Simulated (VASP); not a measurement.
Runs of VASP 6.6.1 on Mn. The structure is that of space group Pm-3m (No. 221), or close to it. The cells are those of the table. This isn't the form of Mn at room conditions, which is a 58-atom cubic cell.

```tsv
cell	gap on the mesh (eV)	pressure (GPa)
a = 2.237 Å, 1 atom	none	(a)
a = 2.328 Å, 1 atom	none	-10.8
a = 2.253 Å, 1 atom	none	9.7
a = 2.268 Å, 1 atom	none	4.7
```

Alike in all rows: task single point; level PBE; potentials or basis VASP PAW PBE potentials, release 64 (Mn_pv); no spin polarisation; k mesh 47 × 47 × 47; cutoff (eV) 520; smearing fermi-dirac 0.0612256 eV.

Question: Fill in the values left out.

Answer: (a) 15.3.

Caveats: the run has no spin polarisation; the cell stands under pressure (at least some runs); the cell stands under tension (at least some runs).

A gap of «none» marks levels without a gap at the run's occupations.

Time and hardware: 4 timed runs behind this (PBE single point) took 2.4 to 4.6 min of wall time each, on one MPI rank of Intel Xeon 8259CL or Intel Xeon Platinum 8375C (Ice Lake). The hosts were shared with other jobs, which can slow a run.
